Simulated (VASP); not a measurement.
A run of VASP 6.6.1 is set up as follows.

The input INCAR:

```
SYSTEM = CoSi2
ALGO     = Normal         ! electronic algorithm
EDIFF    = 1E-6           ! SCF threshold, eV
ENCUT    = 520            ! plane-wave cutoff, eV
GGA      = PS             ! functional
ISIF     = 2              ! what is computed and relaxed
ISMEAR   = 0              ! smearing method
LASPH    = .TRUE.         ! aspherical terms in the spheres
LCHARG   = .FALSE.        ! write CHGCAR
LREAL    = .FALSE.        ! projectors in reciprocal space
LWAVE    = .FALSE.        ! write WAVECAR
NBANDS   = 16             ! bands
NELM     = 100            ! most SCF steps
PREC     = Accurate       ! precision mode
SIGMA    = 0.15           ! smearing width, eV
```

KPOINTS

```
k-points
0
G
  12 12 12
  0 0 0
```

POSCAR

```
CoSi2
1.0
    0.0000000000      2.6562539721      2.6562539721
    2.6562539721      0.0000000000      2.6562539721
    2.6562539721      2.6562539721      0.0000000000
Co Si
1 2
Direct
   -0.0001398227      0.0001426904      0.0000096984
    0.2502007864      0.2500405244      0.2498739415
    0.7499390363      0.7498167852      0.7501163602
```

Potentials or basis: VASP PAW PBE potentials, release 64 (Co, Si).

Run with:

```console
$ cat potpaw_PBE.64/Co/POTCAR potpaw_PBE.64/Si/POTCAR > POTCAR
$ mpirun -np 1 vasp_std > vasp.out
```

Q: Estimate the pressure.

A: 0.0 GPa.

Q: Estimate the band gap on the k mesh.

A: Zero (an odd number of electrons rules out a gap without spin polarisation).

Q: Estimate the largest force.

A: 0.010 eV/Å.

Forces on the atoms (eV/Å):
```
Co  -0.008  0.007  0.000
Si   0.004 -0.004 -0.008
Si   0.004 -0.003  0.008
```

Caveat: the PAW data sets were made with another functional, which shifts forces and pressure a little; the run has no spin polarisation. Spin polarisation is off, so any magnetic state and its effect on volume and gap are missing.

The PBEsol single point behind this (3 atoms in its input) needed 3.6 min (wall time) on one MPI rank of Intel Xeon 6975P-C (Granite Rapids). The host was shared, so the time is rough.
